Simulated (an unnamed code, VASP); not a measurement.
## One calculation of Yb, two programs

```xyz
1
Lattice="0.0000 2.6097 2.6097 2.6097 0.0000 2.6097 2.6097 2.6097 0.0000" Properties=species:S:1:pos:R:3 pbc="T T T"
Yb    0.0000    0.0000    0.0000
```

Alike in both runs: task single point; functional r2SCAN; k mesh 10 × 10 × 10; occupations methfessel-paxton of order 1, width 0.03 eV; no spin polarisation.

|  | VASP | unnamed code |
| --- | --- | --- |
| version | VASP 6.6.1 | unnamed code |
| potentials or method | VASP PAW PBE potentials, release 64 (Yb) | plane waves (500 eV) with PAW, scalar-relativistic |
| plane-wave cutoff (eV) | 520 | 500 |
| valence electrons in the cell | 24 | 24 |

|  | VASP | unnamed code | unnamed code less VASP |
| --- | --- | --- | --- |
| pressure (GPa) | -0.6 | -0.3 | +0.30 |

VASP's potentials were made for PBE, not for r2SCAN. The functional is the same, so the differences come from potentials, cutoffs and numerics.

Neither program's run includes spin-orbit coupling.

How long it took:

|  | VASP | unnamed code |
| --- | --- | --- |
| wall time | not given | 2.9 s |
| run on | 1 core | 2 threads |
| processor | Intel Xeon 6975P-C (Granite Rapids) | Arm Neoverse V2 |
| launch command | `mpirun -np 1 vasp_std > vasp.out` | `dft run input.yaml --threads 2 --pin off --max-ram 5120MiB --backend cpu --events-out ev --progress --plain --runs-dir out` |

Each run was timed once on a host shared with other jobs, which can slow it. A run may also have computed things that aren't shown. The unnamed code was a development build. These times show the scale of the cost.
